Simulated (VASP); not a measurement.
Input of a VASP 6.6.1 run:

File INCAR:

```
ALGO = Normal
EDIFF = 1E-7
EDIFFG = -0.005
ENCUT = 600
GGA = CA
IBRION = 2
ISIF = 3
ISMEAR = -1
LASPH = True
LCHARG = False
LREAL = False
LWAVE = False
NELM = 60
NSW = 80
PREC = Accurate
SIGMA = 0.02
```

The input KPOINTS:

```
k-points
0
Gamma
  8 8 8
```

File POSCAR:

```
PbO2
1.0
   -2.1499939760      2.1499939760      5.4527703860
    2.1499939760     -2.1499939760      5.4527703860
    2.1499939760      2.1499939760     -5.4527703860
Pb O
2 4
Direct
    0.7500000000      0.2500000000      0.5000000000
    0.0000000000      0.0000000000      0.0000000000
    0.5489436310      0.0489436310      0.5000000000
    0.7989436310      0.7989436310      0.0000000000
    0.2010563690      0.2010563690      0.0000000000
    0.9510563690      0.4510563690      0.5000000000
```

Potentials or basis: VASP PAW LDA potentials, release 64 (Pb_d, O).

Command:

```console
$ cat potpaw_LDA.64/Pb_d/POTCAR potpaw_LDA.64/O/POTCAR > POTCAR
$ mpirun -np 1 vasp_std > vasp.out
```

Task: Predict the band gap on the k mesh.

Result: Zero (bands 26 and 27 overlap by 0.08 eV).

Task: Predict the relaxed volume.

Result: 15.68 Å³/atom.

Final structure:
```cif
data_structure
_symmetry_space_group_name_H-M 'P 1'
_symmetry_Int_Tables_number 1
_cell_length_a 6.1345
_cell_length_b 6.1345
_cell_length_c 6.1345
_cell_angle_alpha 140.120
_cell_angle_beta 140.120
_cell_angle_gamma 57.671
_cell_volume 94.08
loop_
_atom_site_label
_atom_site_type_symbol
_atom_site_fract_x
_atom_site_fract_y
_atom_site_fract_z
_atom_site_occupancy
Pb1 Pb 0.75000 0.25000 0.50000 1
Pb2 Pb 0.00000 0.00000 0.00000 1
O1 O 0.54858 0.04858 0.50000 1
O2 O 0.79858 0.79858 0.00000 1
O3 O 0.20142 0.20142 0.00000 1
O4 O 0.95142 0.45142 0.50000 1
```

Caveat: semilocal functionals underestimate gaps, and a narrow one can read as zero; spin-orbit coupling is left out, which moves the levels of the heavy elements.

The LDA cell relaxation behind this (6 atoms in its input) took 79 min of wall time on one MPI rank of Intel Xeon 8259CL. The host was shared, so the time is rough.
